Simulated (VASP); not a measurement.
# EuS3 (P4/mmm) in VASP: further runs, part 2 of 2

VASP 6.6.1. The steps go on from the part before.

### 4 Relaxation of cell and atoms, PBE, collinear spin, ferromagnetic start

This run uses another cell than the first one, of 20.97 Å³/atom, 1.073 times its volume.

Input file INCAR:

```
SYSTEM = EuS3
  PREC = Accurate
  ENCUT = 600
  EDIFF = 1E-6
  ISMEAR = 0
  SIGMA = 0.1
  LREAL = .FALSE.
  LASPH = .TRUE.
  NELM = 150
  ALGO = Normal
  ISIF = 3
  LWAVE = .FALSE.
  LCHARG = .FALSE.
  ISPIN = 2
  MAGMOM = 7 0 0 0
  LORBIT = 11
  LMAXMIX = 6
  GGA = PE
  IBRION = 2
  NSW = 90
  EDIFFG = -0.04
```

Input file KPOINTS:

```
regular mesh
0
G
  4 4 4
  0 0 0
```

Input file POSCAR:

```
EuS3
1.0
    4.3694093900      0.0000000000      0.0000000000
    0.0000000000      4.3694093900      0.0000000000
    0.0000000000      0.0000000000      4.3927921000
Eu S
1 3
Direct
    0.0000000000      0.0000000000      0.0000000000
    0.0000000000      0.5000000000      0.5000000000
    0.5000000000      0.0000000000      0.5000000000
    0.5000000000      0.5000000000      0.0000000000
```

Potentials or basis: VASP PAW PBE potentials, release 64 (Eu, S).

On the command line:

```
$ cat potpaw_PBE.64/Eu/POTCAR potpaw_PBE.64/S/POTCAR > POTCAR
$ mpirun -np 1 vasp_std > vasp.out
```

OUTCAR:

```text
SYSTEM = EuS3
   PREC = Accurate
   ENCUT = 600
   EDIFF = 1E-6
   ISMEAR = 0
   LREAL = .FALSE.
   LASPH = .TRUE.
   NELM = 150
   ISIF = 3
   ISPIN = 2
   LORBIT = 11
   GGA = PE
   IBRION = 2
   NSW = 90
   EDIFFG = -0.04

 ion  position               nearest neighbor table
   1  0.000  0.000  0.000-   4 3.09   4 3.09   4 3.09   4 3.09   3 3.10   2 3.10   3 3.10   2 3.10
                             3 3.10   2 3.10   3 3.10   2 3.10
   2  0.000  0.500  0.500-   1 3.10   1 3.10   1 3.10   1 3.10
   3  0.500  0.000  0.500-   1 3.10   1 3.10   1 3.10   1 3.10
   4  0.500  0.500  0.000-   1 3.09   1 3.09   1 3.09   1 3.09

  LATTYP: Found a simple tetragonal cell.
 ALAT       =     4.3694093900
 C/A-ratio  =     1.0053514578

  Lattice vectors:

 A1 = (   4.3694093900,   0.0000000000,   0.0000000000)
 A2 = (   0.0000000000,   4.3694093900,   0.0000000000)
 A3 = (   0.0000000000,   0.0000000000,   4.3927921000)

Analysis of symmetry for initial positions (statically):
=====================================================================
 Subroutine PRICEL returns:
 Original cell was already a primitive cell.

 Routine SETGRP: Setting up the symmetry group for a
 simple tetragonal supercell.

 Subroutine GETGRP returns: Found 16 space group operations
 (whereof 16 operations were pure point group operations)
 out of a pool of 16 trial point group operations.

The static configuration has the point symmetry D_4h.

Analysis of symmetry for dynamics (positions and initial velocities):
=====================================================================
 Subroutine PRICEL returns:
 Original cell was already a primitive cell.

 Routine SETGRP: Setting up the symmetry group for a
 simple tetragonal supercell.

 Subroutine GETGRP returns: Found 16 space group operations
 (whereof 16 operations were pure point group operations)
 out of a pool of 16 trial point group operations.

The dynamic configuration has the point symmetry D_4h.

Analysis of structural, dynamic, and magnetic symmetry:
=====================================================================
 Subroutine PRICEL returns:
 Original cell was already a primitive cell.

 Routine SETGRP: Setting up the symmetry group for a
 simple tetragonal supercell.

 Subroutine GETGRP returns: Found 16 space group operations
 (whereof 16 operations were pure point group operations)
 out of a pool of 16 trial point group operations.

The overall configuration has the point symmetry D_4h.

 Subroutine INISYM returns: Found 16 space group operations
 (whereof 16 operations are pure point group operations),
 and found     1 'primitive' translations

----------------------------------------------------------------------------------------

                                     Primitive cell

  volume of cell :      83.8660

  direct lattice vectors                    reciprocal lattice vectors
     4.369409390  0.000000000  0.000000000     0.228863883  0.000000000  0.000000000
     0.000000000  4.369409390  0.000000000     0.000000000  0.228863883  0.000000000
[... 71 lines left out ...]
   NGXF,Y,Z  is equivalent  to a cutoff of  27.39, 27.39, 27.25 a.u.
 SYSTEM =  EuS3
   PREC   = accura    normal or accurate (medium, high low for compatibility)
   ISTART =      0    job   : 0-new  1-cont  2-samecut
   ICHARG =      2    charge: 1-file 2-atom 10-const
   ISPIN  =      2    spin polarized calculation?
   LNONCOLLINEAR =      F non collinear calculations
   LSORBIT =      F    spin-orbit coupling
   LASPH  =      T    aspherical Exc in radial PAW
   ENCUT  =  600.0 eV  44.10 Ry    6.64 a.u.   8.73  8.73  8.77*2*pi/ulx,y,z
   NELM   =    150;   NELMIN=  2; NELMDL= -5     # of ELM steps
   EDIFF  = 0.1E-05   stopping-criterion for ELM
   LREAL  =      F    real-space projection
   EDIFFG = -.4E-01   stopping-criterion for IOM
   NSW    =     90    number of steps for IOM
   IBRION =      2    ionic relax: 0-MD 1-quasi-New 2-CG
   NFREE  =      1    steps in history (QN), initial steepest desc. (CG)
   ISIF   =      3    stress and relaxation
   ISYM   =      2    0-nonsym 1-usesym 2-fastsym
   POTIM  = 0.5000    time-step for ionic-motion
   TEBEG  =    0.0;   TEEND  =   0.0 temperature during run
   PSTRESS=    0.0 pullay stress
   NELECT =      35.0000    total number of electrons
   NUPDOWN=      -1.0000    fix difference up-down
   EMIN   =  10.00;   EMAX   =-10.00  energy-range for DOS
   EFERMI =   0.00;   METHOD = LEGACY
   ISMEAR =     0;   SIGMA  =   0.10  broadening in eV -4-tet -1-fermi 0-gaus
   EFERMI_NEDOS =   21; number of points for ismear=-14 and -15
   IALGO  =     38    algorithm
   IMIX   =      4    mixing-type and parameters
     AMIX     =   0.40;   BMIX     =  1.00
     AMIX_MAG =   1.60;   BMIX_MAG =  1.00
  volume/ion in A,a.u.               =      20.97       141.49
  Fermi-wavevector in a.u.,A,eV,Ry     =   1.223401  2.311893 20.363973  1.496710
  Thomas-Fermi vector in A             =   2.358513
   LORBIT       =     11    0 simple, 1 ext, 2 COOP (PROOUT), +10 PAW based schemes
   GGA     = PE    functional components
   LHFCALC =     F    Hartree Fock is set to
   AEXX    =    0.0000 exact exchange contribution
   IVDW    =     0    specifies the selected vdW correction
   LEPSILON=     F    determine dielectric tensor
   LRPA    =     F    only Hartree local field effects (RPA)
 conjugate gradient relaxation of ions
 spin polarized calculation
 Gauss-broadening in eV      SIGMA  =   0.10
  energy-cutoff  :      600.00
  volume of cell :       83.87
 maximum number of plane-waves:      2824
 NGX is ok and might be reduce to    36
   NGX = 17   NGY = 17   NGZ = 17

--------------------------------------- Ionic step        1  -------------------------------------------

 number of electron      35.0000010 magnetization       6.2871144

 Free energy of the ion-electron system (eV)
  ---------------------------------------------------
  ext. energy  EPLUGINS =         0.00000000
  ---------------------------------------------------
  free energy    TOTEN  =       -25.97880239 eV

  energy without entropy =      -25.95753627  energy(sigma->0) =      -25.96816933

------------------------ aborting loop because EDIFF is reached ----------------------------------------

  FORCE on cell =-STRESS in cart. coord.  units (eV):
  Direction    XX          YY          ZZ          XY          YZ          ZX
  --------------------------------------------------------------------------------------
  -------------------------------------------------------------------------------------
  Total       -2.1954509     -2.1954509     -2.1314765      0.0000000      0.0000000      0.0000000
  in kB      -41.9419085    -41.9419085    -40.7197412      0.0000000      0.0000000      0.0000000
  external PRESSURE =     -41.5345194 kB  Pullay stress =       0.0000000 kB
[... 63 lines left out ...]
--------------------------------------- Ionic step        3  -------------------------------------------

 number of electron      34.9999992 magnetization       6.2827573

 Free energy of the ion-electron system (eV)
  ---------------------------------------------------
  ext. energy  EPLUGINS =         0.00000000
  ---------------------------------------------------
  free energy    TOTEN  =       -26.06486107 eV

  energy without entropy =      -26.04509401  energy(sigma->0) =      -26.05497754

 E-fermi :   5.3924     XC(G=0): -10.7407

 val. band max:        5.3880164388   @ k =   0.5000   0.0000   0.0000
 cond. band min:       5.4005205139   @ k =   0.5000   0.0000   0.0000
 fundamental gap:      0.0125040750
 Fermi energy:         5.3923803894

 spin component 1

 k-point     1 :       0.0000    0.0000    0.0000
  band No.  band energies     occupation
      1     -35.7033      1.00000
      2     -14.3496      1.00000
      3     -14.3450      1.00000
      4     -14.3450      1.00000
      5      -9.0931      1.00000
      6      -5.7605      1.00000
[... 493 lines left out ...]
     24       8.5448      0.00000
     25       9.7873      0.00000
 Fermi energy:         5.3923803894

 spin component 2

 k-point     1 :       0.0000    0.0000    0.0000
  band No.  band energies     occupation
      1     -32.7540      1.00000
      2     -12.2624      1.00000
      3     -12.2564      1.00000
      4     -12.2564      1.00000
      5      -9.1461      1.00000
      6      -5.8618      1.00000
[... 524 lines left out ...]
  FREE ENERGIE OF THE ION-ELECTRON SYSTEM (eV)
  ---------------------------------------------------
  free  energy   TOTEN  =       -26.0648610731 eV

  energy  without entropy=      -26.0450940108  energy(sigma->0) =      -26.05497754

 reached required accuracy - stopping structural energy minimisation

 total charge

# of ion       s       p       d       f       tot
--------------------------------------------------
    1        2.027   5.733   0.385   6.483  14.628
    2        1.398   2.199   0.000   0.000   3.596
    3        1.398   2.199   0.000   0.000   3.596
    4        1.396   2.204   0.000   0.000   3.600
--------------------------------------------------
tot          6.218  12.335   0.385   6.483  25.421

 magnetization (x)

# of ion       s       p       d       f       tot
--------------------------------------------------
    1       -0.014  -0.111   0.056   6.396   6.327
    2       -0.002  -0.072   0.000   0.000  -0.074
    3       -0.002  -0.072   0.000   0.000  -0.074
    4       -0.002  -0.070   0.000   0.000  -0.072
--------------------------------------------------
tot         -0.020  -0.326   0.056   6.396   6.106
```

CONTCAR:

```text
EuS3
   1.00000000000000
     4.2609785041040471    0.0000000000000000    0.0000000000000000
     0.0000000000000000    4.2609785041040471   -0.0000000000000000
     0.0000000000000000    0.0000000000000000    4.2869574840928477
  Eu              S
     1     3
Direct
     0.0000000000000000    0.0000000000000000    0.0000000000000000
     0.0000000000000000    0.5000000000000000    0.5000000000000000
     0.5000000000000000    0.0000000000000000    0.5000000000000000
     0.5000000000000000    0.5000000000000000    0.0000000000000000

  0.00000000E+00  0.00000000E+00  0.00000000E+00
  0.00000000E+00  0.00000000E+00  0.00000000E+00
  0.00000000E+00  0.00000000E+00  0.00000000E+00
  0.00000000E+00  0.00000000E+00  0.00000000E+00
```

Wall time 4.7 min (1 thread of Intel Xeon 6975P-C (Granite Rapids), shared host); peak memory 0.3 GiB.

Results:

* Free energy: -26.0649 eV
* Relaxed volume: 19.46 Å³/atom
* Relaxed cell: a = 4.261 Å, b = 4.261 Å, c = 4.287 Å, α = 90.00°, β = 90.00°, γ = 90.00°
* Space group after relaxing (to 0.05 Å): Pm-3m (No. 221)
* Energy gained by relaxing: 21.5 meV/atom
* Ionic steps: 3
* Pressure after relaxing: 0.1 GPa
* Net moment: 6.28 μB per cell
* Site moments: Eu +6.33; S -0.07 μB
* Valence electrons inside the program's atomic spheres: Eu 14.63; S 3.60

The path:
```tsv
step	energy change (eV)	largest force (eV/Å)	pressure (GPa)	volume (Å³)
1	0.0000	0.0000	-4.15	83.87
2	-0.0856	0.0000	0.37	77.44
3	-0.0861	0.0000	0.07	77.83
```

Final structure:
```
Eu S
1.0
     4.26098    0.00000    0.00000
     0.00000    4.26098    0.00000
     0.00000    0.00000    4.28696
Eu S
1 3
Direct
  0.00000 0.00000 0.00000
  0.00000 0.50000 0.50000
  0.50000 0.00000 0.50000
  0.50000 0.50000 0.00000
```

Levels at points of the mesh, in eV from the Fermi level:
Spin up:
```tsv
k point	band 17	band 18	band 19	band 20	band 21	band 22	band 23	band 24	band 25
(0.00, 0.00, 0.00)	-0.40	0.16	0.16	0.16	1.04	1.04	1.04	1.89	1.96
(0.50, 0.00, 0.00)	-0.44	-0.44	-0.35	-0.20	-0.19	0.00	0.03	3.24	4.15
(0.50, 0.50, 0.00)	-0.45	-0.40	-0.40	-0.23	-0.23	0.54	1.06	3.95	4.61
(0.00, 0.00, 0.50)	-0.44	-0.44	-0.36	-0.19	-0.19	0.06	0.06	3.24	4.11
(0.50, 0.00, 0.50)	-0.45	-0.40	-0.40	-0.24	-0.23	0.47	1.01	3.91	4.58
(0.50, 0.50, 0.50)	-0.48	-0.46	1.12	1.19	1.23	1.23	1.27	3.15	4.39
```
Spin down:
```
           k point  band 10  band 11  band 12  band 13  band 14  band 15  band 16  band 17  band 18  band 19
(0.00, 0.00, 0.00)    -4.40    -1.47    -1.47    -1.47     0.99     0.99     0.99     2.38     2.45     3.25
(0.50, 0.00, 0.00)    -3.14    -2.92    -2.32    -2.31    -1.83    -0.03     0.01     3.94     4.02     4.12
(0.50, 0.50, 0.00)    -3.08    -3.08    -2.32    -2.14    -2.14     0.49     1.04     4.11     4.11     4.15
(0.00, 0.00, 0.50)    -3.11    -2.93    -2.30    -2.30    -1.82     0.03     0.03     3.94     4.03     4.13
(0.50, 0.00, 0.50)    -3.07    -3.06    -2.31    -2.14    -2.13     0.43     0.99     4.10     4.11     4.14
(0.50, 0.50, 0.50)    -4.36    -4.36     0.64     0.64     0.69     1.10     1.16     3.61     4.24     4.24
```

Caveat: spin-orbit coupling is left out, which moves the levels of the heavy elements; a cell with one magnetic atom can't hold antiferromagnetic order, which such compounds often take; without U or exact exchange the f levels are misplaced, which can close gaps and shift moments and volumes. With open d or f shells a metallic result of PBE can be an artefact of self-interaction; +U or a hybrid may open a gap.

### 5 Summary

| task | cell | cutoff (eV) | gap on the mesh (eV) | pressure (GPa) | moment (μB) |
| --- | --- | --- | --- | --- | --- |
| single point | a = 4.264, b = 4.264, c = 4.301 Å, 4 atoms | 520 | none | -0.3 | 6.28 |
| single point | a = 4.369, b = 4.369, c = 4.393 Å, 4 atoms | 520 | none | -4.4 | 6.29 |
| relaxation of cell and atoms | relaxed from a = 4.369, b = 4.369, c = 4.393 Å, 4 atoms | 600 | none | 0.1 | 6.28 |

Alike in all rows: level PBE; potentials or basis VASP PAW PBE potentials, release 64 (Eu, S); spin collinear, ferromagnetic start; k mesh 4 × 4 × 4; smearing gaussian 0.1 eV.

Caveats: some runs use coarse meshes; spin-orbit coupling is left out, which moves the levels of the heavy elements; a cell with one magnetic atom can't hold antiferromagnetic order, which such compounds often take; without U or exact exchange the f levels are misplaced, which can close gaps and shift moments and volumes.

Total energies depend on the potentials used, so only differences within one code and one set of settings carry meaning.
